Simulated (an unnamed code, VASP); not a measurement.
One calculation of Re, two programs

INCAR

```
SYSTEM = Re
PREC = Accurate
ENCUT = 520
EDIFF = 1E-6
ISMEAR = 0
SIGMA = 0.1
LREAL = .FALSE.
LASPH = .TRUE.
NELM = 80
ALGO = Fast
ISIF = 2
LWAVE = .FALSE.
LCHARG = .TRUE.
GGA = PE
LELF = .TRUE.
LVHAR = .TRUE.
NBANDS = 14
```

The input KPOINTS:

```
Automatic mesh
0
G
  18 18 10
  0 0 0
```

Contents of POSCAR:

```
Re
1.0
    2.7608000000      0.0000000000      0.0000000000
   -1.3804000000      2.3909229348      0.0000000000
    0.0000000000      0.0000000000      4.4582000000
Re
2
Direct
    0.3333333333      0.6666666667      0.2500000000
    0.6666666667      0.3333333333      0.7500000000
```

Input for the unnamed code:

```yaml
crystal:
  lattice:
    - [2.7608, 0.0, 0.0]
    - [-1.3804, 2.3909229348, 0.0]
    - [0.0, 0.0, 4.4582]
  atoms:
    - { symbol: Re, position: [0.3333333333, 0.6666666667, 0.25] }
    - { symbol: Re, position: [0.6666666667, 0.3333333333, 0.75] }
basis:
  ecutwfc: 420
kpoints:
  mp_grid: { grid: [18, 18, 10] }
hamiltonian:
  xc: pbe
scf:
  occupations: { method: gaussian, width: 0.1 }
output:
  forces: true
  stress: true
  eigenvalues: true
  populations: true
```

Alike in both runs: task single point; functional PBE; k mesh 18 × 18 × 10; occupations gaussian, width 0.1 eV; no spin polarisation.

|  | VASP | unnamed code |
| --- | --- | --- |
| version | VASP 6.6.1 | unnamed code |
| potentials or method | VASP PAW PBE potentials, release 64 (Re) | scalar-relativistic, plane waves, PAW |
| plane-wave cutoff (eV) | 520 | 420 |
| valence electrons in the cell | 14 | 30 |

VASP gave:

| Property | Result |
| --- | --- |
| gap on the k mesh at the Fermi level (eV) | none |
| pressure (GPa) | 5.6 |
| traceless stress, the component that is largest in VASP (GPa) | 0.15 |

Q: What did the unnamed code give for the same quantities?

A: gap on the k mesh at the Fermi level (eV): none; pressure (GPa): 6.0; traceless stress, the component that is largest in VASP (GPa): 0.26.

A gap of «none» marks a metal or a gap that the smearing closes. With one functional, cell and mesh, what is left measures potentials, basis and numerics. VASP's potentials hold 14 valence electrons a cell and the unnamed code's 30, so a difference there can come from the potentials and not from the codes.

Neither program's run includes spin-orbit coupling.

Cost of the runs:

|  | unnamed code | VASP |
| --- | --- | --- |
| wall time | 6.5 s | not given |
| run on | 1 thread | 1 core |
| processor | Arm Neoverse V1 | Intel Xeon 8259CL |
| launch command | `dft run input.yaml --threads 1 --pin off --max-ram 2560MiB --backend cpu --events-out ev --progress --plain --runs-dir out` | `mpirun -np 1 vasp_std > vasp.out` |

Each run was timed once on a host shared with other jobs, which can slow it. A time includes anything else that the run computed. The unnamed code was a development build.
